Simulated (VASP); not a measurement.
Input of a VASP 6.6.1 run:

Contents of INCAR:

```
PREC = Accurate
ENCUT = 600
EDIFF = 1E-6
ISMEAR = 0
SIGMA = 0.15
LREAL = F
LASPH = T
NELM = 200
ALGO = Normal
ISIF = 2
LWAVE = F
LCHARG = T
ISPIN = 2
MAGMOM = 1.24 1.24 1.24 0.01 0.01 0.04
LORBIT = 11
NUPDOWN = 3.6
LMAXMIX = 4
GGA = PE
LELF = T
LVHAR = T
NBANDS = 48
GGA_COMPAT = F
```

The input KPOINTS:

```
regular mesh
0
Gamma
  5 5 5
```

The input POSCAR:

```
CoSn
1.0
    5.2460399300      0.0000000000      0.0000000000
   -2.6230199600      4.5432038500      0.0000000000
    0.0000000000      0.0000000000      4.1875903000
Co Sn
3 3
Direct
    0.0000000000      0.5000000000      0.0000000000
    0.5000000000      0.5000000000      0.0000000000
    0.5000000000      0.0000000000      0.0000000000
    0.6666666700      0.3333333300      0.5000000000
    0.3333333300      0.6666666700      0.5000000000
    0.0000000000      0.0000000000      0.0000000000
```

Potentials or basis: VASP PAW PBE potentials, release 64 (Co, Sn_d).

Launch:

```bash
$ cat potpaw_PBE.64/Co/POTCAR potpaw_PBE.64/Sn_d/POTCAR > POTCAR
$ mpirun -np 1 vasp_std > vasp.out
```

Question: Estimate the pressure.

Answer: 7.7 GPa.

Stress tensor (GPa, compression positive):
```
6.71 0.00 0.00
0.00 6.71 0.00
0.00 0.00 9.77
```

Caveat: the cell stands under pressure; the total moment is fixed, so each spin has its own Fermi level and the state may be an excited one.

Timing: the PBE single point behind this (6 atoms in its input) needed 6.2 min on one MPI rank of virtual AMD Turin. The host was shared with other jobs.
